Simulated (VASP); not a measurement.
ZnNi, 2 atoms in the cell. The structure is cubic, space group Pm-3m (No. 221). The conventional cell has a = 2.780 Å, b = 2.780 Å, c = 2.780 Å, α = 90.00°, β = 90.00°, γ = 90.00°. Within 3.2 Å of Zn (site symmetry m-3m) lie 8 Ni at 2.41 Å and 6 Zn at 2.78 Å. Ni (site symmetry m-3m) has 8 Zn at 2.41 Å and 6 Ni at 2.78 Å within 3.2 Å. 

```yaml
Program: VASP 6.6.1
Task: single point
Functional: LDA
Potentials_or_basis: VASP PAW LDA potentials, release 64 (Zn, Ni)
Cutoff: 600 eV
k_mesh: 16 × 16 × 16
Occupations: fermi-dirac, width 0.15 eV
Spin: no spin polarisation
Dipole_correction: no
Further_INCAR_settings: ALGO = Normal; EDIFF = 1e-06; NBANDS = 18
```

Potentials or basis: VASP PAW LDA potentials, release 64 (Zn, Ni).

The run is started by

```console
$ cat potpaw_LDA.64/Zn/POTCAR potpaw_LDA.64/Ni/POTCAR > POTCAR
$ mpirun -np 1 vasp_std > vasp.out
```

Hardware: 1 thread of Intel Xeon 8481C, with other jobs on the host.

Task: How long does it take, and how much memory?

Result: Run time: 34 s on 1 thread of Intel Xeon 8481C, with other jobs on the host, peak memory 0.19 GiB. Counts: scf iterations 12, k points 165.
